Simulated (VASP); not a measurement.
# Ge in VASP: single point with PBE

Aim: the single point of Ge with PBE.

All numbers are computed with VASP 6.6.1; they aren't measurements. Logs are shortened: lines on timing, memory, paths and dates and some standing lists are left out, and cuts for length are marked.

## 1. The cell of the first run

The cell holds a sheet with vacuum, 2 atoms: a = 4.044 Å, b = 4.044 Å, c = 25.160 Å, α = 90.00°, β = 90.00°, γ = 120.00°.

## 2. Single point, PBE

INCAR

```
SYSTEM = Ge
  ALGO = Normal
  DIPOL = 0.5 0.5 0.292
  EDIFF = 1E-6
  ENCUT = 410
  GGA = PE
  GGA_COMPAT = .False.
  IDIPOL = 3
  ISIF = 2
  ISMEAR = 0
  LASPH = .True.
  LCHARG = .True.
  LDIPOL = .True.
  LELF = .True.
  LREAL = .False.
  LVACPOTAV = .True.
  LVHAR = .True.
  LWAVE = .False.
  NBANDS = 21
  NELM = 120
  NELMDL = -8
  PREC = Accurate
  SIGMA = 0.03
```

KPOINTS

```
k-points
0
Gamma
  12 12 1
  0 0 0
```

POSCAR

```
Ge
1.0
    4.0436245606      0.0000000000      0.0000000000
   -2.0218122803      3.5018815929      0.0000000000
    0.0000000000      0.0000000000     25.1599999975
Ge
2
Direct
    0.3333333333      0.6666666667      0.2782496588
    0.6666666667      0.3333333333      0.3052161600
```

Potentials or basis: VASP PAW PBE potentials, release 64 (Ge_d).

Run with:

```
$ cat potpaw_PBE.64/Ge_d/POTCAR > POTCAR
$ mpirun -np 1 vasp_std > vasp.out
```

OUTCAR:

```text
SYSTEM = Ge
   EDIFF = 1E-6
   ENCUT = 410
   GGA = PE
   ISIF = 2
   ISMEAR = 0
   LASPH = .True.
   LREAL = .False.
   NELM = 120
   NELMDL = -8
   PREC = Accurate

 ion  position               nearest neighbor table
   1  0.333  0.667  0.278-   2 2.43   2 2.43   2 2.43
   2  0.667  0.333  0.305-   1 2.43   1 2.43   1 2.43

  LATTYP: Found a hexagonal cell.
 ALAT       =     4.0436245606
 C/A-ratio  =     6.2221404634

  Lattice vectors:

 A1 = (   4.0436245606,   0.0000000000,   0.0000000000)
 A2 = (  -2.0218122803,   3.5018815929,   0.0000000000)
 A3 = (   0.0000000000,   0.0000000000,  25.1599999975)

Analysis of symmetry for initial positions (statically):
=====================================================================
 Subroutine PRICEL returns:
 Original cell was already a primitive cell.

 Routine SETGRP: Setting up the symmetry group for a
 hexagonal supercell.

 Subroutine GETGRP returns: Found 12 space group operations
 (whereof  6 operations were pure point group operations)
 out of a pool of 24 trial point group operations.

The static configuration has the point symmetry C_3v.
 The point group associated with its full space group is D_3d.

Analysis of symmetry for dynamics (positions and initial velocities):
=====================================================================
 Subroutine PRICEL returns:
 Original cell was already a primitive cell.

 Routine SETGRP: Setting up the symmetry group for a
 hexagonal supercell.

 Subroutine GETGRP returns: Found 12 space group operations
 (whereof  6 operations were pure point group operations)
 out of a pool of 24 trial point group operations.

The dynamic configuration has the point symmetry C_3v.
 The point group associated with its full space group is D_3d.

 Subroutine INISYM returns: Found 12 space group operations
 (whereof  6 operations are pure point group operations),
 and found     1 'primitive' translations

----------------------------------------------------------------------------------------

                                     Primitive cell

  volume of cell :     356.2730

  direct lattice vectors                    reciprocal lattice vectors
     4.043624561  0.000000000  0.000000000     0.247302880  0.142780384  0.000000000
    -2.021812280  3.501881593  0.000000000     0.000000000  0.285560769  0.000000000
     0.000000000  0.000000000 25.159999998     0.000000000  0.000000000  0.039745628

  length of vectors
     4.043624561  4.043624561 25.159999998     0.285560769  0.285560769  0.039745628

  position of ions in fractional coordinates (direct lattice)
     0.333333333  0.666666667  0.278249659
[... 77 lines left out ...]
   NFREE  =      0    steps in history (QN), initial steepest desc. (CG)
   ISIF   =      2    stress and relaxation
   ISYM   =      2    0-nonsym 1-usesym 2-fastsym
   POTIM  = 0.5000    time-step for ionic-motion
   TEBEG  =    0.0;   TEEND  =   0.0 temperature during run
   PSTRESS=    0.0 pullay stress
   NELECT =      28.0000    total number of electrons
   NUPDOWN=      -1.0000    fix difference up-down
   EMIN   =  10.00;   EMAX   =-10.00  energy-range for DOS
   EFERMI =   0.00;   METHOD = LEGACY
   ISMEAR =     0;   SIGMA  =   0.03  broadening in eV -4-tet -1-fermi 0-gaus
   EFERMI_NEDOS =   21; number of points for ismear=-14 and -15
   IALGO  =     38    algorithm
   IMIX   =      4    mixing-type and parameters
     AMIX     =   0.40;   BMIX     =  1.00
     AMIX_MAG =   1.60;   BMIX_MAG =  1.00
  volume/ion in A,a.u.               =     178.14      1202.12
  Fermi-wavevector in a.u.,A,eV,Ry     =   0.701240  1.325151  6.690491  0.491737
  Thomas-Fermi vector in A             =   1.785612
   LORBIT       =      0    0 simple, 1 ext, 2 COOP (PROOUT), +10 PAW based schemes
   GGA     = PE    functional components
   LHFCALC =     F    Hartree Fock is set to
   AEXX    =    0.0000 exact exchange contribution
   IVDW    =     0    specifies the selected vdW correction
   LEPSILON=     F    determine dielectric tensor
   LRPA    =     F    only Hartree local field effects (RPA)
 non-spin polarized calculation
 Gauss-broadening in eV      SIGMA  =   0.03
  energy-cutoff  :      410.00
  volume of cell :      356.27
 maximum number of plane-waves:      6755
 NGX is ok and might be reduce to    28

 dipolmoment           0.000000      0.000000     -0.000002 electrons x Angstroem

 number of electron      27.9999978 magnetization

 dipolmoment           0.000000      0.000000      0.000000 electrons x Angstroem

 Free energy of the ion-electron system (eV)
  ---------------------------------------------------
  ext. energy  EPLUGINS =         0.00000000
  ---------------------------------------------------
  free energy    TOTEN  =        -8.07675191 eV

  energy without entropy =       -8.07628175  energy(sigma->0) =       -8.07651683

 E-fermi :  -3.3016     XC(G=0):  -1.8240

 val. band max:       -3.3015911945   @ k =   0.3333   0.3333   0.0000
 cond. band min:      -3.3015911158   @ k =   0.3333   0.3333   0.0000
 fundamental gap:      0.0000000788
 Fermi energy:        -3.3015911551

 k-point     1 :       0.0000    0.0000    0.0000
  band No.  band energies     occupation
      1     -27.8184      2.00000
      2     -27.8184      2.00000
      3     -27.7714      2.00000
      4     -27.7711      2.00000
      5     -27.7711      2.00000
      6     -27.7018      2.00000
[... 445 lines left out ...]
     20       3.5463      0.00000
     21       3.7270      0.00000

------------------------ aborting loop because EDIFF is reached ----------------------------------------

  FORCE on cell =-STRESS in cart. coord.  units (eV):
  Direction    XX          YY          ZZ          XY          YZ          ZX
  --------------------------------------------------------------------------------------
  -------------------------------------------------------------------------------------
  Total       -0.1250030     -0.1250030     -0.1094806      0.0000000      0.0000000     -0.0000000
  in kB       -0.5621446     -0.5621446     -0.4923397      0.0000000      0.0000000     -0.0000000
  external PRESSURE =      -0.5388763 kB  Pullay stress =       0.0000000 kB

 VOLUME and BASIS-vectors are now :
 -----------------------------------------------------------------------------
  energy-cutoff  :      410.00
  volume of cell :      356.27
      direct lattice vectors                 reciprocal lattice vectors
     4.043624561  0.000000000  0.000000000     0.247302880  0.142780384  0.000000000
    -2.021812280  3.501881593  0.000000000     0.000000000  0.285560769  0.000000000
     0.000000000  0.000000000 25.159999998     0.000000000  0.000000000  0.039745628

 POSITION                                       TOTAL-FORCE (eV/Angst)
 -----------------------------------------------------------------------------------
     -0.00000      2.33459      7.00076        -0.000000      0.000000     -0.001203
      2.02181      1.16729      7.67924         0.000000     -0.000000      0.001203
 -----------------------------------------------------------------------------------
    total drift:                               -0.000000      0.000000     -0.000080

  FREE ENERGIE OF THE ION-ELECTRON SYSTEM (eV)
  ---------------------------------------------------
  free  energy   TOTEN  =        -8.0767519060 eV

  energy  without entropy=       -8.0762817480  energy(sigma->0) =       -8.07651683

 vacuum level on the upper side and lower side of the slab         1.166         1.166
```

OSZICAR:

```text
N       E                     dE             d eps       ncg     rms          rms(c)
DAV:   1     0.147080919169E+03    0.14708E+03   -0.12949E+04   958   0.118E+03
DAV:   2     0.779606479448E+01   -0.13928E+03   -0.13649E+03  1072   0.250E+02
DAV:   3    -0.748960468394E+01   -0.15286E+02   -0.15240E+02  1028   0.105E+02
DAV:   4    -0.819436653796E+01   -0.70476E+00   -0.70438E+00   987   0.258E+01
[... 15 lines left out ...]
DAV:  20    -0.807673245438E+01   -0.48170E-05   -0.43216E-07   847   0.107E-02    0.861E-04
DAV:  21    -0.807674672312E+01   -0.14269E-04   -0.64541E-07   744   0.407E-03    0.375E-04
DAV:  22    -0.807675001977E+01   -0.32967E-05   -0.87468E-08   762   0.187E-03    0.241E-04
DAV:  23    -0.807675172578E+01   -0.17060E-05   -0.42363E-08   706   0.933E-04    0.157E-04
DAV:  24    -0.807675190597E+01   -0.18019E-06   -0.69118E-09   683   0.119E-03
   1 F= -.80767519E+01 E0= -.80765168E+01  d E =-.470158E-03
```

Run time: 2.9 min. Hardware: 1 thread of Intel Xeon (Emerald Rapids), shared host; peak memory 0.37 GiB.

Results:

| Quantity | Value |
| --- | --- |
| Free energy | -8.0768 eV |
| Band gap on the k mesh | zero (filled and empty bands touch) |
